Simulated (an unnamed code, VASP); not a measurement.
# Two plane-wave programs on GaGe2

```xyz
6
Lattice="4.2860 0.0000 0.0000 0.0000 4.2860 0.0000 0.0000 0.0000 6.1702" Properties=species:S:1:pos:R:3 pbc="T T T"
Ga    0.0000    0.0000    0.0000
Ga    2.1430    2.1430    3.0851
Ge    0.0000    2.1430    1.2526
Ge    0.0000    2.1430    4.3377
Ge    2.1430    0.0000    1.8326
Ge    2.1430    0.0000    4.9177
```

Alike in both runs: task relaxation of cell and atoms; functional PBE; k mesh 4 × 4 × 4; occupations gaussian, width 0.1 eV; no spin polarisation.

|  | VASP | unnamed code |
| --- | --- | --- |
| version | VASP 6.6.1 | unnamed code |
| potentials or method | VASP PAW PBE potentials, release 64 (Ga_d, Ge_d) | scalar-relativistic, plane waves, PAW |
| plane-wave cutoff (eV) | 600 | 420 |
| valence electrons in the cell | 82 | 82 |

```csv
,VASP,unnamed code,unnamed code less VASP
"gap on the k mesh at the Fermi level, each at its own relaxed structure (eV)",none,none,-
relaxed volume (Å³/atom),21.49,21.46,-0.026
relaxed length of the cell vector where the two differ most in proportion (Å),6.241,6.276,+0.0359
```

A gap of «none» marks a metal or a gap that the smearing closes.

The k mesh is coarse, so the values compare programs but aren't converged.

Cost of the runs:

|  | VASP | unnamed code |
| --- | --- | --- |
| wall time | not given | 38 s |
| run on | 1 core | 1 thread |
| processor | Intel Xeon 6975P-C (Granite Rapids) | Arm Neoverse V1 |
| launch command | `mpirun -np 1 vasp_std > vasp.out` | `dft run input.yaml --threads 1 --pin off --max-ram 2560MiB --backend cpu --events-out ev --progress --plain --runs-dir out` |

Each time is that of a single run on a host shared with other jobs, which can slow it. The unnamed code's time covers its whole relaxation, of 5 steps. The unnamed code was a development build. These times show the scale of the cost.
